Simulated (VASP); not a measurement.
Pr, 1 atom in the cell. It takes space group I4/mmm (No. 139, tetragonal). Conventional cell: a = 4.389 Å, b = 4.389 Å, c = 3.772 Å, α = 90.00°, β = 90.00°, γ = 90.00°. Within 4.8 Å of Pr (site symmetry 4/mmm) lie 14 Pr at 3.63 to 4.39 Å. 

```yaml
Program: VASP 6.6.1
Task: single point
Functional: PBE
Potentials_or_basis: VASP PAW PBE potentials, release 64 (Pr)
Cutoff: 600 eV
k_mesh: 9 × 9 × 9
Occupations: fermi-dirac, width 0.05 eV
Spin: no spin polarisation
Dipole_correction: no
Further_INCAR_settings: ALGO = Normal; EDIFF = 1e-06; NBANDS = 12
```

Potentials or basis: VASP PAW PBE potentials, release 64 (Pr).

Launch:

```console
$ cat potpaw_PBE.64/Pr/POTCAR > POTCAR
$ mpirun -np 1 vasp_std > vasp.out
```

Hardware: 1 thread of AMD EPYC 7R43 64-Core Processor (Zen 3), on a shared host.

Problem. Estimate the wall time of this run.

Solution. Run time: 68 s on 1 thread of AMD EPYC 7R43 64-Core Processor (Zen 3), with other jobs on the host, peak memory 0.18 GiB. Counts: scf iterations 21, k points 75.
